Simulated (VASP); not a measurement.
## PbSe: single point with PBE-based screened hybrid with 5 % exact exchange

PbSe:

```
CELL_PARAMETERS angstrom
3.78432 0.00000 0.00000
0.00000 3.78432 0.00000
0.00000 0.00000 3.78432
ATOMIC_POSITIONS crystal
Pb 0.00000 0.00000 0.00000
Se 0.50000 0.50000 0.50000
```

| Quantity | Value |
| --- | --- |
| Program | VASP 6.6.1 |
| Task | single point |
| Functional | PBE-based screened hybrid with 5 % exact exchange |
| Potentials or basis | VASP PAW PBE potentials, release 64 (Pb_d, Se) |
| Cutoff | 520 eV |
| k mesh | 4 × 4 × 4 |
| Occupations | fermi-dirac, width 0.05 eV |
| Spin | no spin polarisation |
| Dipole correction | no |
| Grid for exact exchange (PRECFOCK) | Normal |
| Share of exact exchange | 0.05 |
| Further INCAR settings | ALGO = Normal; EDIFF = 1e-06; NBANDS = 17 |
| Screening parameter | 0.2 1/Å |

```yaml
Pressure: 0.1 GPa
Band_gap_on_the_k_mesh: zero (bands 10 and 11 overlap by 0.56 eV)
```

Levels at points of the mesh, in eV from the Fermi level:
```tsv
k point	band 6	band 7	band 8	band 9	band 10	band 11	band 12	band 13	band 14	band 15
(0.00, 0.00, 0.00)	-13.44	-7.15	-1.51	-1.51	-1.51	5.27	5.27	6.25	6.25	6.25
(0.50, 0.00, 0.00)	-12.35	-9.12	-0.25	-0.25	-0.24	0.20	3.53	3.53	6.67	8.54
(0.50, 0.50, 0.00)	-11.70	-7.59	-4.42	-4.42	0.03	4.29	4.29	5.14	6.95	8.87
(0.50, 0.50, 0.50)	-11.45	-6.52	-2.36	-2.36	-2.36	-0.54	-0.54	-0.54	14.05	14.05
```

It took 5 min on 1 thread of Intel(R) Xeon(R) Platinum 8488C (Sapphire Rapids), with other jobs on the host, peak memory 0.28 GiB.

Caveat: the k points lie up to 0.42 Å⁻¹ apart, too coarse for converged energies and pressures of a metal; the PAW data sets were made with another functional, which shifts forces and pressure a little; spin-orbit coupling is left out, which moves the levels of the heavy elements.
